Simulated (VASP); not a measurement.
Au: electric field gradients with PBE

Crystal: Au.

```
Au
1.0
     2.74788    0.00000    0.00000
     0.00000    2.74788    0.00000
     0.00000    0.00000    2.74788
Au
1
Direct
  0.00000 0.00000 0.00000
```

- Program: VASP 6.6.1
- Task: electric field gradients
- Functional: PBE
- Potentials or basis: VASP PAW PBE potentials, release 64 (Au)
- Cutoff: 520 eV
- k mesh: 12 × 12 × 12
- Occupations: fermi-dirac, width 0.08 eV
- Spin: no spin polarisation
- Dipole correction: no
- Further INCAR settings: ALGO = Normal; EDIFF = 1e-08; NBANDS = 12

```json
{
  "Pressure": "-0.2 GPa"
}
```

Levels at points of the mesh, in eV from the Fermi level:
| k point | band 3 | band 4 | band 5 | band 6 | band 7 | band 8 |
| --- | --- | --- | --- | --- | --- | --- |
| (0.00, 0.00, 0.00) | -5.62 | -1.45 | -1.45 | -1.45 | 13.83 | 13.83 |
| (0.50, 0.00, 0.00) | -2.87 | -2.87 | -1.32 | -0.43 | 2.03 | 16.32 |
| (0.50, 0.50, 0.00) | -2.62 | -2.62 | -0.32 | 3.84 | 3.84 | 6.37 |
| (0.50, 0.50, 0.50) | -4.89 | -0.22 | -0.22 | 8.40 | 8.40 | 8.40 |

Run time: 14 s on 1 thread of Intel Xeon 8259CL (shared host), peak memory 0.14 GiB.

Caveat: without QUAD_EFG the Cq values of the log hold for a quadrupole moment of 1 mb, not for the nuclei; spin-orbit coupling is left out, which moves the levels of the heavy elements.
